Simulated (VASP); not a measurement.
## Al2H: relaxation of cell and atoms with PBE

Crystal: Al2H.

```
Al H
1.0
     4.27778    0.00000    0.00000
    -2.13889    3.70466    0.00000
     0.00000    0.00000    2.61709
Al H
2 1
Cartesian
  0.0000 0.0000 1.3085
  0.0000 2.4698 0.0000
  2.1389 1.2349 1.3085
```

The cell was generated, and may not be a known phase.

```yaml
Program: VASP 6.6.1
Task: relaxation of cell and atoms
Functional: PBE
Potentials_or_basis: VASP PAW PBE potentials, release 64 (Al, H)
Cutoff: 600 eV
k_mesh: 12 × 12 × 18
Occupations: gaussian, width 0.1 eV
Spin: no spin polarisation
Dipole_correction: no
Further_INCAR_settings: ALGO = Normal; EDIFF = 1e-06; IBRION = 2; EDIFFG = -0.01; NSW = 100; ISIF = 3
```

The relaxed volume is 13.38 Å³/atom, the relaxed cell is a = 4.123 Å, b = 4.123 Å, c = 2.728 Å, α = 90.00°, β = 90.00°, γ = 120.00° and the space group after relaxing (to 0.1 Å) is P-6m2 (No. 187). The energy gained by relaxing is 24.8 meV/atom and the ionic steps are 6. The pressure after relaxing is 0.0 GPa and the band gap on the k mesh is zero (an odd number of electrons rules out a gap without spin polarisation).

Step by step:
```
step  energy change (eV)  largest force (eV/Å)  pressure (GPa)  volume (Å³)
   1              0.0000                0.0000           -1.31        41.47
   2             -0.0514                0.0000           -0.70        40.78
   3             -0.0722                0.0000           -0.02        40.21
   4             -0.0742                0.0000            0.37        39.93
   5             -0.0742                0.0000            0.32        39.97
   6             -0.0744                0.0000           -0.03        40.15
```

Final structure:
```
CELL_PARAMETERS angstrom
4.12259 0.00000 0.00000
-2.06130 3.57027 0.00000
0.00000 0.00000 2.72778
ATOMIC_POSITIONS crystal
Al 0.00000 0.00000 0.50000
Al 0.33333 0.66667 0.00000
H 0.66667 0.33333 0.50000
```

Levels at points of the mesh, in eV from the Fermi level:
```csv
k point,band 1,band 2,band 3,band 4,band 5,band 6,band 7
"(0.00, 0.00, 0.00)",-10.62,-0.50,-0.50,-0.42,0.86,1.99,1.99
"(0.50, 0.00, 0.00)",-8.01,-7.54,-2.39,-2.16,6.54,8.76,9.23
"(0.00, 0.00, 0.50)",-6.37,-5.25,1.89,3.97,3.97,4.04,4.04
"(0.50, 0.00, 0.50)",-4.01,-3.29,-3.23,-1.64,1.50,2.27,2.56
```

Run time: 68 s on 1 thread of Intel(R) Xeon(R) Platinum 8559C (Emerald Rapids) (shared host), peak memory 0.22 GiB.
